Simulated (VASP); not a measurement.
Input of a VASP 6.6.1 run:

POSCAR

```
PtSe2
1.0
    3.7286503637      0.0000000000      0.0000000000
   -1.8643251819      3.2291059368      0.0000000000
    0.0000000000      0.0000000000      5.2771566385
Pt Se
1 2
Direct
    0.0000000000      0.0000000000      0.0000000000
    0.3333333333      0.6666666667      0.2462188963
    0.6666666667      0.3333333333      0.7537811037
```

File INCAR.step1:

```
PREC     = Accurate       # precision mode
ENCUT    = 550            # plane-wave cutoff, eV
ISMEAR   = -1             # smearing method
SIGMA    = 0.02           # smearing width, eV
LREAL    = False          # projectors in reciprocal space
LASPH    = True           # aspherical terms in the spheres
NELM     = 120            # most SCF steps
NBANDS   = 18             # bands
GGA      = PE             # functional
ALGO     = Normal         # electronic algorithm
EDIFF    = 1E-5           # SCF threshold, eV
LWAVE    = True           # write WAVECAR
LCHARG   = False          # write CHGCAR
GGA_COMPAT= False
```

Contents of INCAR.step2:

```
PREC     = Accurate       # precision mode
ENCUT    = 550            # plane-wave cutoff, eV
EDIFF    = 1E-6           # SCF threshold, eV
ISMEAR   = -1             # smearing method
SIGMA    = 0.02           # smearing width, eV
LREAL    = False          # projectors in reciprocal space
LASPH    = True           # aspherical terms in the spheres
NELM     = 120            # most SCF steps
ALGO     = Normal         # electronic algorithm
ISIF     = 2              # what is computed and relaxed
LWAVE    = False          # write WAVECAR
LCHARG   = False          # write CHGCAR
METAGGA  = R2SCAN         # meta-GGA
LMIXTAU  = True         
NBANDS   = 18             # bands
ISTART   = 1            
GGA_COMPAT= False
```

KPOINTS

```
regular mesh
0
Gamma
  6 6 4
```

Potentials or basis: VASP PAW PBE potentials, release 64 (Pt, Se).

Launch:

```sh
$ cat potpaw_PBE.64/Pt/POTCAR potpaw_PBE.64/Se/POTCAR > POTCAR
$ cp INCAR.step1 INCAR
$ mpirun -np 1 vasp_std > vasp.out
$ cp INCAR.step2 INCAR
$ mpirun -np 1 vasp_std > vasp.out
```

Problem. What does it give for the largest force?

Solution. 0.009 eV/Å.

Problem. Predict the pressure.

Solution. 1.4 GPa.

Stress tensor (GPa, compression positive):
```
1.49 0.00 0.00
0.00 1.49 0.00
0.00 0.00 1.36
```

Caveat: the PAW data sets were made with another functional, which shifts forces and pressure a little.

The r2SCAN single point behind this (3 atoms in its input) took 2.5 min on one MPI rank of Intel Xeon 8481C. The host was shared with other jobs, which can slow a run.
